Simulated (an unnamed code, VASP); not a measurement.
# One calculation of GaRe2P3, two programs

Contents of INCAR:

```
PREC = Accurate ; ENCUT = 600
EDIFF = 1E-6 ; ISMEAR = 0
SIGMA = 0.1 ; LREAL = False
LASPH = True ; NELM = 100
ALGO = Normal ; ISIF = 3
LWAVE = False ; LCHARG = False
GGA = PE ; IBRION = 2
NSW = 100 ; EDIFFG = -0.01
```

Contents of KPOINTS:

```
regular mesh
0
Gamma
  12 12 2
```

Contents of POSCAR:

```
GaRe2P3
1.0
    3.0382493382      0.0000000000      0.0000000000
   -1.5191246691      2.6312011099      0.0000000000
    0.0000000000      0.0000000000     22.5454913089
Ga Re P
2 4 6
Direct
    0.0000000000      0.0000000000      0.2500000000
    0.0000000000      0.0000000000      0.7500000000
    0.3333333333      0.6666666667      0.9154873360
    0.6666666667      0.3333333333      0.4154873360
    0.6666666667      0.3333333333      0.0845126640
    0.3333333333      0.6666666667      0.5845126640
    0.0000000000      0.0000000000      0.5000000000
    0.0000000000      0.0000000000      0.0000000000
    0.3333333333      0.6666666667      0.3449008915
    0.6666666667      0.3333333333      0.8449008915
    0.6666666667      0.3333333333      0.6550991085
    0.3333333333      0.6666666667      0.1550991085
```

Input for the unnamed code:

```yaml
crystal:
  lattice:
    - [3.0382493382, 0.0, 0.0]
    - [-1.5191246691, 2.6312011099, 0.0]
    - [0.0, 0.0, 22.5454913089]
  atoms:
    - { symbol: Ga, position: [0.0, 0.0, 0.25] }
    - { symbol: Ga, position: [0.0, 0.0, 0.75] }
    - { symbol: Re, position: [0.3333333333, 0.6666666667, 0.915487336] }
    - { symbol: Re, position: [0.6666666667, 0.3333333333, 0.415487336] }
    - { symbol: Re, position: [0.6666666667, 0.3333333333, 0.084512664] }
    - { symbol: Re, position: [0.3333333333, 0.6666666667, 0.584512664] }
    - { symbol: P, position: [0.0, 0.0, 0.5] }
    - { symbol: P, position: [0.0, 0.0, 0.0] }
    - { symbol: P, position: [0.3333333333, 0.6666666667, 0.3449008915] }
    - { symbol: P, position: [0.6666666667, 0.3333333333, 0.8449008915] }
    - { symbol: P, position: [0.6666666667, 0.3333333333, 0.6550991085] }
    - { symbol: P, position: [0.3333333333, 0.6666666667, 0.1550991085] }
basis:
  ecutwfc: 420
kpoints:
  mp_grid: { grid: [12, 12, 2] }
hamiltonian:
  xc: pbe
scf:
  occupations: { method: gaussian, width: 0.1 }
output:
  forces: true
  stress: true
  eigenvalues: true
relax:
  adjacent_minimum: "off"
  f_tol: 0.01
  max_steps: 80
  cell: { stress_tol: 0.05 }
```

Alike in both runs: task relaxation of cell and atoms; functional PBE; k mesh 12 × 12 × 2; occupations gaussian, width 0.1 eV; no spin polarisation.

|  | VASP | unnamed code |
| --- | --- | --- |
| version | VASP 6.6.1 | unnamed code |
| potentials or method | VASP PAW PBE potentials, release 64 (Ga_d, Re, P) | scalar-relativistic, plane waves, PAW |
| plane-wave cutoff (eV) | 600 | 420 |
| valence electrons in the cell | 84 | 116 |

The unnamed code gave:

- gap on the k mesh at the Fermi level, each at its own relaxed structure (eV): none
- relaxed volume (Å³/atom): 14.94
- relaxed length of the cell vector where the two differ most in proportion (Å): 22.490

**Question.** Estimate VASP's values.

**Answer.** gap on the k mesh at the Fermi level, each at its own relaxed structure (eV): none; relaxed volume (Å³/atom): 14.98; relaxed length of the cell vector where the two differ most in proportion (Å): 22.519.

A gap of «none» marks a metal or a gap that the smearing closes. VASP's potentials hold 84 valence electrons a cell and the unnamed code's 116, so a difference there can come from the potentials and not from the codes.

Neither program's run includes spin-orbit coupling.

Cost of the runs:

- unnamed code: 190 s of wall time on 1 thread of an Arm Neoverse V2, started by `dft run input.yaml --threads 1 --pin off --max-ram 2560MiB --backend cpu --events-out ev --progress --plain --runs-dir out`.

Each time is that of a single run on a shared host, so it is rough. The unnamed code's time covers its whole relaxation, of 6 steps. The unnamed code was a development build.
